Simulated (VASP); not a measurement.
# Si (I4/mmm) in VASP: notebook

Runs on Si. Level: PBEsol. Tasks: single point.

Program: VASP 6.6.1. These are calculated values, not measurements. Logs are shortened: lines on timing, memory, paths and dates and some standing lists are left out, and cuts for length are marked.

## Step 1: The cell of the first run

The structure is tetragonal, space group I4/mmm (No. 139). Conventional cell: a = 6.917 Å, b = 6.917 Å, c = 3.541 Å, α = 90.00°, β = 90.00°, γ = 90.00°. Within 3.0 Å of Si (site symmetry m2m) lie 4 Si at 2.25 to 2.47 Å.

## Step 2: Single point, PBEsol (21.18 Å³/atom)

INCAR

```
SYSTEM = Si
PREC = Accurate
ENCUT = 520
EDIFF = 1E-7
ISMEAR = 0
SIGMA = 0.03
LREAL = .False.
LASPH = .True.
NELM = 80
ALGO = Normal
ISIF = 2
LWAVE = .False.
LCHARG = .False.
GGA = PS
NBANDS = 16
```

KPOINTS

```
Automatic mesh
0
Gamma
  12 12 12
  0 0 0
```

POSCAR

```
Si
1.0
   -3.4585072501      3.4585072501      1.7704098613
    3.4585072501     -3.4585072501      1.7704098613
    3.4585072501      3.4585072501     -1.7704098613
Si
4
Direct
    0.1787304307      0.1787304307      0.3574608614
    0.8212695693      0.8212695693      0.6425391386
    0.1787304307      0.8212695693      0.0000000000
    0.8212695693      0.1787304307      0.0000000000
```

Potentials or basis: VASP PAW PBE potentials, release 64 (Si).

Command:

```console
> cat potpaw_PBE.64/Si/POTCAR > POTCAR
> mpirun -np 1 vasp_std > vasp.out
```

OUTCAR:

```text
SYSTEM = Si
   PREC = Accurate
   ENCUT = 520
   EDIFF = 1E-7
   ISMEAR = 0
   LREAL = .False.
   LASPH = .True.
   NELM = 80
   ISIF = 2
   GGA = PS

 ion  position               nearest neighbor table
   1  0.179  0.179  0.357-   2 2.25   2 2.25   3 2.47   4 2.47
   2  0.821  0.821  0.643-   1 2.25   1 2.25   4 2.47   3 2.47
   3  0.179  0.821  0.000-   4 2.25   4 2.25   2 2.47   1 2.47
   4  0.821  0.179  0.000-   3 2.25   3 2.25   2 2.47   1 2.47

  LATTYP: Found a body centered tetragonal cell.
 ALAT       =     6.9170145002
 C/A-ratio  =     0.5119000000

  Lattice vectors:

 A1 = (  -3.4585072501,   3.4585072501,   1.7704098613)
 A2 = (   3.4585072501,  -3.4585072501,   1.7704098613)
 A3 = (   3.4585072501,   3.4585072501,  -1.7704098613)

Analysis of symmetry for initial positions (statically):
=====================================================================
 Subroutine PRICEL returns:
 Original cell was already a primitive cell.

 Routine SETGRP: Setting up the symmetry group for a
 body centered tetragonal supercell.

 Subroutine GETGRP returns: Found 16 space group operations
 (whereof 16 operations were pure point group operations)
 out of a pool of 16 trial point group operations.

The static configuration has the point symmetry D_4h.

Analysis of symmetry for dynamics (positions and initial velocities):
=====================================================================
 Subroutine PRICEL returns:
 Original cell was already a primitive cell.

 Routine SETGRP: Setting up the symmetry group for a
 body centered tetragonal supercell.

 Subroutine GETGRP returns: Found 16 space group operations
 (whereof 16 operations were pure point group operations)
 out of a pool of 16 trial point group operations.

The dynamic configuration has the point symmetry D_4h.

 Subroutine INISYM returns: Found 16 space group operations
 (whereof 16 operations are pure point group operations),
 and found     1 'primitive' translations

----------------------------------------------------------------------------------------

                                     Primitive cell

  volume of cell :      84.7054

  direct lattice vectors                    reciprocal lattice vectors
    -3.458507250  3.458507250  1.770409861     0.000000000  0.144571043  0.282420478
     3.458507250 -3.458507250  1.770409861     0.144571043  0.000000000  0.282420478
     3.458507250  3.458507250 -1.770409861     0.144571043  0.144571043  0.000000000

  length of vectors
     5.201624350  5.201624350  5.201624350     0.317272932  0.317272932  0.204454330

  position of ions in fractional coordinates (direct lattice)
     0.178730431  0.178730431  0.357460861
     0.821269569  0.821269569  0.642539139
     0.178730431  0.821269569  0.000000000
     0.821269569  0.178730431  0.000000000

  ion indices of the primitive-cell ions
   primitive index   ion index
                 1           1
                 2           2
                 3           3
                 4           4

----------------------------------------------------------------------------------------

 KPOINTS: Automatic mesh

Automatic generation of k-mesh.
 Grid dimensions read from file:
 generate k-points for:   12   12   12

 Generating k-lattice:

  Cartesian coordinates                     Fractional coordinates (reciprocal lattice)
     0.000000000  0.012047587  0.023535040     0.083333333  0.000000000  0.000000000
     0.012047587  0.000000000  0.023535040     0.000000000  0.083333333  0.000000000
     0.012047587  0.012047587  0.000000000     0.000000000  0.000000000  0.083333333

  Length of vectors
     0.026439411  0.026439411  0.017037861

  Shift w.r.t. Gamma in fractional coordinates (k-lattice)
     0.000000000  0.000000000  0.000000000

 Subroutine IBZKPT returns following result:
 ===========================================

 Found    163 irreducible k-points:

 Following reciprocal coordinates:
            Coordinates               Weight
  0.000000  0.000000  0.000000      1.000000
  0.083333  0.000000 -0.000000      8.000000
  0.166667  0.000000  0.000000      8.000000
  0.250000  0.000000  0.000000      8.000000
  0.333333  0.000000 -0.000000      8.000000
  0.416667  0.000000  0.000000      8.000000
[... 16 lines left out ...]
  0.500000  0.166667  0.000000     16.000000
 -0.416667  0.166667  0.000000     16.000000
 [... further k-points ...]
   k-points           NKPTS =    163   k-points in BZ     NKDIM =    163   number of bands    NBANDS=     16
   number of dos      NEDOS =    301   number of ions     NIONS =      4
   total plane-waves  NPLWV =  64000
   dimension x,y,z NGX =    40 NGY =   40 NGZ =   40
   dimension x,y,z NGXF=    80 NGYF=   80 NGZF=   80
   ions per type =               4
   NGX,Y,Z   is equivalent  to a cutoff of  12.78, 12.78, 12.78 a.u.
   NGXF,Y,Z  is equivalent  to a cutoff of  25.57, 25.57, 25.57 a.u.
 SYSTEM =  Si
   PREC   = accura    normal or accurate (medium, high low for compatibility)
   ISTART =      0    job   : 0-new  1-cont  2-samecut
   ICHARG =      2    charge: 1-file 2-atom 10-const
   ISPIN  =      1    spin polarized calculation?
   LNONCOLLINEAR =      F non collinear calculations
   LSORBIT =      F    spin-orbit coupling
   LASPH  =      T    aspherical Exc in radial PAW
   ENCUT  =  520.0 eV  38.22 Ry    6.18 a.u.   9.67  9.67  9.67*2*pi/ulx,y,z
   NELM   =     80;   NELMIN=  2; NELMDL= -5     # of ELM steps
   EDIFF  = 0.1E-06   stopping-criterion for ELM
   LREAL  =      F    real-space projection
   EDIFFG = 0.1E-05   stopping-criterion for IOM
   NSW    =      0    number of steps for IOM
   IBRION =     -1    ionic relax: 0-MD 1-quasi-New 2-CG
   NFREE  =      0    steps in history (QN), initial steepest desc. (CG)
   ISIF   =      2    stress and relaxation
   ISYM   =      2    0-nonsym 1-usesym 2-fastsym
   POTIM  = 0.5000    time-step for ionic-motion
   TEBEG  =    0.0;   TEEND  =   0.0 temperature during run
   PSTRESS=    0.0 pullay stress
   NELECT =      16.0000    total number of electrons
   NUPDOWN=      -1.0000    fix difference up-down
   EMIN   =  10.00;   EMAX   =-10.00  energy-range for DOS
   EFERMI =   0.00;   METHOD = LEGACY
   ISMEAR =     0;   SIGMA  =   0.03  broadening in eV -4-tet -1-fermi 0-gaus
   EFERMI_NEDOS =   21; number of points for ismear=-14 and -15
   IALGO  =     38    algorithm
   IMIX   =      4    mixing-type and parameters
     AMIX     =   0.40;   BMIX     =  1.00
     AMIX_MAG =   1.60;   BMIX_MAG =  1.00
  volume/ion in A,a.u.               =      21.18       142.91
  Fermi-wavevector in a.u.,A,eV,Ry     =   0.939315  1.775047 12.004584  0.882312
  Thomas-Fermi vector in A             =   2.066614
   LORBIT       =      0    0 simple, 1 ext, 2 COOP (PROOUT), +10 PAW based schemes
   GGA     = PS    functional components
   LHFCALC =     F    Hartree Fock is set to
   AEXX    =    0.0000 exact exchange contribution
   IVDW    =     0    specifies the selected vdW correction
   LEPSILON=     F    determine dielectric tensor
   LRPA    =     F    only Hartree local field effects (RPA)
 non-spin polarized calculation
 Gauss-broadening in eV      SIGMA  =   0.03
  energy-cutoff  :      520.00
  volume of cell :       84.71
 maximum number of plane-waves:      2323
   NGX = 19   NGY = 19   NGZ = 19

 number of electron      16.0000000 magnetization

 Free energy of the ion-electron system (eV)
  ---------------------------------------------------
  ext. energy  EPLUGINS =         0.00000000
  ---------------------------------------------------
  free energy    TOTEN  =       -22.08376371 eV

  energy without entropy =      -22.08370468  energy(sigma->0) =      -22.08373420

 E-fermi :   5.5056     XC(G=0):  -9.2401

 val. band max:        5.4832914015   @ k =   0.2500   0.2500   0.1667
 cond. band min:       5.5406337305   @ k =  -0.1667  -0.1667   0.1667
 fundamental gap:      0.0573423290
 Fermi energy:         5.5056186937

 k-point     1 :       0.0000    0.0000    0.0000
  band No.  band energies     occupation
      1      -6.6824      2.00000
      2      -3.2507      2.00000
      3      -0.2647      2.00000
      4      -0.2647      2.00000
      5       1.5922      2.00000
      6       4.6601      2.00000
[... 8 lines left out ...]
     15      12.0704      0.00000
     16      12.5543      0.00000

 k-point     2 :       0.0833    0.0000   -0.0000
  band No.  band energies     occupation
      1      -6.5925      2.00000
      2      -3.2272      2.00000
      3      -0.3140      2.00000
      4      -0.1399      2.00000
      5       1.6791      2.00000
      6       4.0583      2.00000
[... 8 lines left out ...]
     15      11.3230      0.00000
     16      13.1763      0.00000

 k-point     3 :       0.1667    0.0000    0.0000
  band No.  band energies     occupation
      1      -6.3247      2.00000
      2      -3.1425      2.00000
      3      -0.4582      2.00000
      4       0.1757      2.00000
      5       1.8728      2.00000
      6       2.8980      2.00000
[... 8 lines left out ...]
     15      10.8174      0.00000
     16      12.7755      0.00000

 k-point     4 :       0.2500    0.0000    0.0000
  band No.  band energies     occupation
      1      -5.8864      2.00000
      2      -2.9675      2.00000
      3      -0.7579      2.00000
      4       0.3996      2.00000
      5       1.8224      2.00000
      6       2.0386      2.00000
[... 8 lines left out ...]
     15      12.2074      0.00000
     16      12.7081      0.00000

 k-point     5 :       0.3333    0.0000   -0.0000
  band No.  band energies     occupation
      1      -5.2964      2.00000
      2      -2.6820      2.00000
      3      -1.3684      2.00000
      4       0.0151      2.00000
      5       1.1994      2.00000
      6       2.0608      2.00000
[... 8 lines left out ...]
     15      11.7187      0.00000
     16      12.3838      0.00000

 k-point     6 :       0.4167    0.0000    0.0000
  band No.  band energies     occupation
      1      -4.6156      2.00000
      2      -2.3027      2.00000
      3      -2.2021      2.00000
      4      -0.6582      2.00000
      5       1.0157      2.00000
      6       1.9779      2.00000
[... 8 lines left out ...]
     15      10.5570      0.00000
     16      13.2914      0.00000
[... 267 lines left out ...]
 k-point    21 :       0.3333    0.1667   -0.0000
  band No.  band energies     occupation
      1      -4.1911      2.00000
      2      -2.5587      2.00000
      3      -2.2108      2.00000
      4      -1.0610      2.00000
      5       0.9323      2.00000
      6       2.4024      2.00000
[... 8 lines left out ...]
     15      11.5042      0.00000
     16      12.7337      0.00000

 k-point    22 :       0.4167    0.1667    0.0000
  band No.  band energies     occupation
      1      -4.2889      2.00000
      2      -2.9064      2.00000
      3      -2.3190      2.00000
      4      -0.4661      2.00000
      5       0.8066      2.00000
      6       2.6235      2.00000
[... 8 lines left out ...]
     15      11.6122      0.00000
     16      12.7482      0.00000

 k-point    23 :       0.5000    0.1667    0.0000
  band No.  band energies     occupation
      1      -4.9313      2.00000
      2      -3.3149      2.00000
      3      -1.6668      2.00000
      4       0.2599      2.00000
      5       0.9554      2.00000
      6       2.5223      2.00000
[... 8 lines left out ...]
     15      11.5767      0.00000
     16      12.7609      0.00000

 k-point    24 :      -0.4167    0.1667    0.0000
  band No.  band energies     occupation
      1      -5.5595      2.00000
      2      -3.6119      2.00000
      3      -1.0977      2.00000
      4       0.7976      2.00000
      5       1.5753      2.00000
      6       2.4650      2.00000
[... 8 lines left out ...]
     15      11.8590      0.00000
     16      12.6478      0.00000

 [... further k-points ...]

------------------------ aborting loop because EDIFF is reached ----------------------------------------

  FORCE on cell =-STRESS in cart. coord.  units (eV):
  Direction    XX          YY          ZZ          XY          YZ          ZX
  --------------------------------------------------------------------------------------
  -------------------------------------------------------------------------------------
  Total       -2.9148369     -2.9148369      8.5511353      0.0000000      0.0000000     -0.0000000
  in kB      -55.1332561    -55.1332561    161.7421346      0.0000000      0.0000000     -0.0000000
  external PRESSURE =      17.1585408 kB  Pullay stress =       0.0000000 kB

 VOLUME and BASIS-vectors are now :
 -----------------------------------------------------------------------------
  energy-cutoff  :      520.00
  volume of cell :       84.71
      direct lattice vectors                 reciprocal lattice vectors
    -3.458507250  3.458507250  1.770409861     0.000000000  0.144571043  0.282420478
     3.458507250 -3.458507250  1.770409861     0.144571043  0.000000000  0.282420478
     3.458507250  3.458507250 -1.770409861     0.144571043  0.144571043  0.000000000

 POSITION                                       TOTAL-FORCE (eV/Angst)
 -----------------------------------------------------------------------------------
      1.23628      1.23628      0.00000        -0.935420     -0.935420     -0.000000
      2.22223      2.22223      1.77041         0.935420      0.935420      0.000000
      2.22223     -2.22223      1.77041         0.935420     -0.935420      0.000000
     -2.22223      2.22223      1.77041        -0.935420      0.935420     -0.000000
 -----------------------------------------------------------------------------------
    total drift:                               -0.000000     -0.000000      0.000000

  FREE ENERGIE OF THE ION-ELECTRON SYSTEM (eV)
  ---------------------------------------------------
  free  energy   TOTEN  =       -22.0837637089 eV

  energy  without entropy=      -22.0837046827  energy(sigma->0) =      -22.08373420
```

It took 5.1 min on 1 thread of Intel Xeon 8259CL, shared host; peak memory 0.33 GiB.

What came out:

```yaml
Free_energy: -22.0838 eV
Pressure: 1.7 GPa
Largest_force: 1.323 eV/Å
Band_gap_on_the_k_mesh: zero (bands 8 and 9 overlap by 0.40 eV)
```

Forces on the atoms (eV/Å):
```
Si  -0.935 -0.935  0.000
Si   0.935  0.935  0.000
Si   0.935 -0.935  0.000
Si  -0.935  0.935  0.000
```

Caveat: the stress differs along the axes, from -6 to 16 GPa; semilocal functionals underestimate gaps, and a narrow one can read as zero; the PAW data sets were made with another functional, which shifts forces and pressure a little.

## Step 3: Single point, PBEsol (21.18 Å³/atom)

INCAR

```
PREC = Accurate
ENCUT = 520
EDIFF = 1E-7
ISMEAR = 0
SIGMA = 0.03
LREAL = False
LASPH = True
NELM = 60
ALGO = Normal
ISIF = 2
LWAVE = False
LCHARG = True
GGA = PS
LELF = True
LVHAR = True
NBANDS = 16
```

KPOINTS

```
Automatic mesh
0
Gamma
  12 12 12
```

POSCAR

```
Si
1.0
   -3.2780135390      3.2780135390      1.9707417396
    3.2780135390     -3.2780135390      1.9707417396
    3.2780135390      3.2780135390     -1.9707417396
Si
4
Direct
    0.1787304307      0.1787304307      0.3574608614
    0.8212695693      0.8212695693      0.6425391386
    0.1787304307      0.8212695693      0.0000000000
    0.8212695693      0.1787304307      0.0000000000
```

Potentials or basis: VASP PAW PBE potentials, release 64 (Si).

Command:

```console
> cat potpaw_PBE.64/Si/POTCAR > POTCAR
> mpirun -np 1 vasp_std > vasp.out
```

It took 5.6 min on 1 thread of Intel Xeon 8259CL, shared host; peak memory 0.33 GiB.

The run converged. Its results:

```yaml
Free_energy: -22.4958 eV
Pressure: 0.1 GPa
Largest_force: 0.482 eV/Å
Band_gap_on_the_k_mesh: zero (bands 8 and 9 overlap by 0.05 eV)
```

Forces on the atoms (eV/Å):
```
Si   0.341  0.341  0.000
Si  -0.341 -0.341  0.000
Si  -0.341  0.341  0.000
Si   0.341 -0.341  0.000
```

Stress tensor (GPa, compression positive):
```
 2.46  0.00  0.00
 0.00  2.46  0.00
 0.00  0.00 -4.54
```

Levels at points of the mesh, in eV from the Fermi level:
```tsv
k point	band 6	band 7	band 8	band 9	band 10	band 11
(0.00, 0.00, 0.00)	-1.66	-1.66	-0.65	1.03	1.51	1.51
(0.50, 0.00, 0.00)	-3.56	-2.46	-1.30	0.80	2.49	3.03
(0.50, 0.50, 0.00)	-2.25	-1.82	-1.73	1.23	1.57	1.94
(0.50, 0.50, 0.50)	-0.26	-0.10	0.06	0.06	3.01	3.86
```

Caveat: the stress differs along the axes, from -5 to 2 GPa; semilocal functionals underestimate gaps, and a narrow one can read as zero; the PAW data sets were made with another functional, which shifts forces and pressure a little.

The gap in the log of VASP goes by the Fermi energy; the results here count the filled bands.